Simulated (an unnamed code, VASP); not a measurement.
**Two plane-wave programs on YbSe2**

The input INCAR:

```
SYSTEM = YbSe2
  PREC = Accurate
  ENCUT = 520
  EDIFF = 1E-6
  ISMEAR = 0
  SIGMA = 0.05
  LREAL = .FALSE.
  LASPH = .TRUE.
  NELM = 150
  ALGO = Normal
  ISIF = 2
  LWAVE = .FALSE.
  LCHARG = .FALSE.
  ISPIN = 2
  MAGMOM = 0.05 0 0
  LORBIT = 11
  LMAXMIX = 6
  GGA = PE
  NBANDS = 29
```

File KPOINTS:

```
Automatic mesh
0
G
  10 10 10
  0 0 0
```

POSCAR

```
YbSe2
1.0
    0.0000000000      3.4863468874      3.4863468874
    3.4863468874      0.0000000000      3.4863468874
    3.4863468874      3.4863468874      0.0000000000
Yb Se
1 2
Direct
    0.0000000000      0.0000000000      0.0000000000
    0.2500000000      0.2500000000      0.2500000000
    0.7500000000      0.7500000000      0.7500000000
```

Input for the unnamed code:

```yaml
crystal:
  lattice:
    - [0.0, 3.4863468874, 3.4863468874]
    - [3.4863468874, 0.0, 3.4863468874]
    - [3.4863468874, 3.4863468874, 0.0]
  atoms:
    - { symbol: Yb, position: [0.0, 0.0, 0.0], spin: 0.05 }
    - { symbol: Se, position: [0.25, 0.25, 0.25] }
    - { symbol: Se, position: [0.75, 0.75, 0.75] }
basis:
  ecutwfc: 420
  ecutrho_ratio: 4
kpoints:
  mp_grid: { grid: [10, 10, 10] }
hamiltonian:
  xc: pbe
scf:
  occupations: { method: gaussian, width: 0.05 }
output:
  forces: true
  stress: true
  eigenvalues: true
  populations: true
magnetization:
  spin_polarized: true
```

Alike in both runs: task single point; functional PBE; k mesh 10 × 10 × 10; occupations gaussian, width 0.05 eV; collinear spin.

|  | VASP | unnamed code |
| --- | --- | --- |
| version | VASP 6.6.1 | unnamed code |
| potentials or method | VASP PAW PBE potentials, release 64 (Yb, Se) | scalar-relativistic, plane waves, PAW |
| plane-wave cutoff (eV) | 520 | 420 |
| valence electrons in the cell | 36 | 56 |

```csv
,VASP,unnamed code,unnamed code less VASP
gap on the k mesh at the Fermi level (eV),none,none,-
pressure (GPa),-3.5,-2.9,+0.51
net moment per atom (μB),0.05,0.00,-0.049
size of the moment on the site where the two differ most (μB),0.09,0.00,-0.088
```

Site moments also hang on the region over which each program counts them. A gap of «none» marks a metal or a gap that the smearing closes. VASP's potentials hold 36 valence electrons a cell and the unnamed code's 56, so a difference there can come from the potentials and not from the codes. The unnamed code's warnings: given moment on shells, seeded moment not kept.

Spin-orbit coupling is off throughout.

Cost of the runs:

|  | unnamed code | VASP |
| --- | --- | --- |
| wall time | 20 s | not given |
| run on | 2 threads | 1 core |
| processor | Arm Neoverse V1 | Intel Xeon 6975P-C (Granite Rapids) |
| launch command | `dft run input.yaml --threads 2 --pin off --max-ram 2662MiB --backend cpu --events-out ev --progress --plain --runs-dir out` | `mpirun -np 1 vasp_std > vasp.out` |

Each run was timed once on a shared host, so it is rough. A run may also have computed things that aren't shown. The unnamed code was a development build.
